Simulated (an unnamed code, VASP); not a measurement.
# SnO: VASP beside the unnamed code

```xyz
8
Lattice="3.8202 0.0000 0.0000 0.0000 3.8202 0.0000 0.0000 0.0000 22.2261" Properties=species:S:1:pos:R:3 pbc="T T T"
Sn    1.9101    0.0000    4.5000
Sn    0.0000    1.9101    6.8630
Sn    1.9101    3.8202   10.6630
Sn    3.8202    1.9101   13.0261
O     0.0000    0.0000    5.6815
O     1.9101    1.9101    5.6815
O     3.8202    3.8202   11.8446
O     1.9101    1.9101   11.8446
```

Alike in both runs: task single point; functional PBE; dispersion D3(BJ); k mesh 7 × 7 × 1; occupations gaussian, width 0.05 eV; no spin polarisation.

|  | VASP | unnamed code |
| --- | --- | --- |
| version | VASP 6.6.1 | unnamed code |
| potentials or method | VASP PAW PBE potentials, release 64 (Sn_d, O) | scalar-relativistic, plane waves, PAW |
| plane-wave cutoff (eV) | 520 | 420 |
| valence electrons in the cell | 80 | 80 |

The unnamed code gave:

| Quantity | Value |
| --- | --- |
| gap on the k mesh at the Fermi level (eV) | 2.47 |
| least direct gap on the mesh (eV) | 2.56 |
| rms of the force components (eV/Å) | 0.032 |

Problem. What did VASP give for the same quantities?

Solution. gap on the k mesh at the Fermi level (eV): 2.47; least direct gap on the mesh (eV): 2.52; rms of the force components (eV/Å): 0.062.

Time and hardware:

|  | VASP | unnamed code |
| --- | --- | --- |
| wall time | not given | 34 s |
| run on | 1 core | 1 thread |
| processor | virtual AMD Turin | Arm Neoverse N1 |
| launch command | `mpirun -np 1 vasp_std > vasp.out` | `dft run input.yaml --threads 1 --pin off --max-ram 3072MiB --backend cpu --events-out ev --progress --plain --runs-dir out` |

Each run was timed once on a shared host, so it is rough. A time includes anything else that the run computed. The unnamed code was a development build.
